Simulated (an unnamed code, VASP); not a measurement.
# CuAu: VASP beside the unnamed code

```xyz
2
Lattice="1.4069 0.8122 4.2303 -1.4069 0.8122 4.2303 0.0000 -1.6245 4.2303" Properties=species:S:1:pos:R:3 pbc="T T T"
Cu    0.0000    0.0000    0.0000
Au    0.0000    0.0000    6.3454
```

Alike in both runs: functional PBEsol; k mesh 18 × 18 × 18; occupations gaussian, width 0.1 eV; no spin polarisation.

The unnamed code relaxed the structure, and its values are those at the end. VASP's run is a single point on that final structure, the one shown.

```csv
,VASP,unnamed code
version,VASP 6.6.1,unnamed code
potentials or method,"VASP PAW PBE potentials, release 64 (Cu, Au)","scalar-relativistic, plane waves, PAW"
plane-wave cutoff (eV),520,420
valence electrons in the cell,22,38
```

|  | VASP | unnamed code | unnamed code less VASP |
| --- | --- | --- | --- |
| gap on the k mesh at the Fermi level (eV) | none | none | - |
| pressure (GPa) | 0.0 | 0.0 | -0.06 |

VASP's potentials were made for PBE, not for PBEsol. A gap of «none» marks a metal or a gap that the smearing closes. With one functional, cell and mesh, what is left measures potentials, basis and numerics. VASP's potentials hold 22 valence electrons a cell and the unnamed code's 38, so a difference there can come from the potentials and not from the codes.

Neither program's run includes spin-orbit coupling.
